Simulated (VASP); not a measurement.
A run of VASP 6.6.1 is set up as follows.

File INCAR:

```
PREC = Accurate
ENCUT = 400
EDIFF = 1E-8
ISMEAR = 0
SIGMA = 0.01
LREAL = F
LASPH = T
NELM = 120
ALGO = Normal
ISIF = 2
LWAVE = F
LCHARG = F
LEFG = T
NBANDS = 8
GGA_COMPAT = F
```

The input KPOINTS:

```
Automatic mesh
0
Gamma
  12 12 12
```

Contents of POSCAR:

```
H
1.0
   -1.4101919662      1.4101919662      1.9306203762
    1.4101919662     -1.4101919662      1.9306203762
    1.4101919662      1.4101919662     -1.9306203762
H
2
Direct
    0.9001519543      0.9001519543      0.0000000000
    0.0998480457      0.0998480457      0.0000000000
```

Potentials or basis: VASP PAW LDA potentials, release 64 (H).

Command:

```console
$ cat potpaw_LDA.64/H/POTCAR > POTCAR
$ mpirun -np 1 vasp_std > vasp.out
```

What does it give for the largest force?

0.044 eV/Å.

Estimate the band gap on the k mesh.

7.16 eV (least direct gap 7.69 eV).

What does it give for the pressure?

-1.2 GPa.

Forces on the atoms (eV/Å):
```
H    0.000  0.000 -0.044
H    0.000  0.000  0.044
```

Caveat: without QUAD_EFG the Cq values of the log hold for a quadrupole moment of 1 mb, not for the nuclei. A k mesh can miss the band edges.

Run time: the VASP run behind this (2 atoms in its input) needed 7.1 s of wall time on one MPI rank of Intel Xeon Platinum 8375C (Ice Lake). The host was shared with other jobs, which can slow a run.
